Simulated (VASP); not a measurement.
Here is a VASP 6.6.1 calculation.

File INCAR:

```
ALGO = Normal
EDIFF = 1E-6
EDIFFG = -0.01
ENCUT = 600
GGA = PE
IBRION = 2
ISIF = 3
ISMEAR = 0
LASPH = T
LCHARG = F
LREAL = F
LWAVE = F
NELM = 100
NSW = 100
PREC = Accurate
SIGMA = 0.1
```

KPOINTS

```
k-points
0
Gamma
  10 10 10
```

File POSCAR:

```
SnO3
1.0
    4.2250431994      0.0000000000      0.0000000000
    0.0000000000      4.2250431994      0.0000000000
    0.0000000000      0.0000000000      4.2250431994
Sn O
2 6
Direct
    0.5000000000      0.5000000000      0.5000000000
    0.0000000000      0.0000000000      0.0000000000
    0.5000000000      0.2500000000      0.0000000000
    0.5000000000      0.7500000000      0.0000000000
    0.2500000000      0.0000000000      0.5000000000
    0.7500000000      0.0000000000      0.5000000000
    0.0000000000      0.5000000000      0.2500000000
    0.0000000000      0.5000000000      0.7500000000
```

Potentials or basis: VASP PAW PBE potentials, release 64 (Sn_d, O).

Command:

```bash
$ cat potpaw_PBE.64/Sn_d/POTCAR potpaw_PBE.64/O/POTCAR > POTCAR
$ mpirun -np 1 vasp_std > vasp.out
```

What does it give for the relaxed volume?

9.39 Å³/atom.

Predict the band gap on the k mesh.

zero (bands 32 and 33 overlap by 1.72 eV).

Predict the relaxed cell.

a = 4.219 Å, b = 4.219 Å, c = 4.219 Å, α = 90.00°, β = 90.00°, γ = 90.00°.

Final structure:
```
Sn O
1.0
     4.21888    0.00000    0.00000
     0.00000    4.21888    0.00000
     0.00000    0.00000    4.21888
Sn O
2 6
Direct
  0.50000 0.50000 0.50000
  0.00000 0.00000 0.00000
  0.50000 0.25000 0.00000
  0.50000 0.75000 0.00000
  0.25000 0.00000 0.50000
  0.75000 0.00000 0.50000
  0.00000 0.50000 0.25000
  0.00000 0.50000 0.75000
```

Caveat: spin-orbit coupling is left out, which moves the levels of the heavy elements.

Time and hardware: the PBE cell relaxation behind this (8 atoms in its input) took 5.3 min (wall time) on one MPI rank of AMD EPYC 7R13 (Zen 3). The host was shared, so the time is rough.
